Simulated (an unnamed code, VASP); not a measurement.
**MnSb in VASP and in the unnamed code**

```
Mn Sb
1.0
     3.47222    0.00000    0.00000
     0.00000    3.47222    0.00000
     0.00000    0.00000    3.47222
Mn Sb
1 1
Cartesian
  0.0000 0.0000 0.0000
  1.7361 1.7361 1.7361
```

Alike in both runs: task single point; functional PBE; k mesh 12 × 12 × 12; occupations gaussian, width 0.1 eV; no spin polarisation.

```csv
,VASP,unnamed code
version,VASP 6.6.1,unnamed code
potentials or method,"VASP PAW PBE potentials, release 64 (Mn_pv, Sb)","scalar-relativistic, plane waves, PAW"
plane-wave cutoff (eV),520,420
valence electrons in the cell,18,30
```

|  | VASP | unnamed code | unnamed code less VASP |
| --- | --- | --- | --- |
| gap on the k mesh at the Fermi level (eV) | none | none | - |
| pressure (GPa) | -20.2 | -20.2 | +0.01 |

A gap of «none» marks a metal or a gap that the smearing closes. VASP's potentials hold 18 valence electrons a cell and the unnamed code's 30, so a difference there can come from the potentials and not from the codes.

Neither program's run includes spin-orbit coupling.

Time and hardware:

|  | VASP | unnamed code |
| --- | --- | --- |
| wall time | not given | 2.7 s |
| run on | 1 core | 1 thread |
| processor | Intel Xeon Platinum 8259CL (Skylake/Cascade Lake) | Arm Neoverse V2 |
| launch command | `mpirun -np 1 vasp_std > vasp.out` | `dft run input.yaml --threads 1 --pin off --max-ram 2560MiB --backend cpu --events-out ev --progress --plain --runs-dir out` |

Each time is that of a single run on a shared host, so it is rough. A run may also have computed things that aren't shown. The unnamed code was a development build. These times show the scale of the cost.
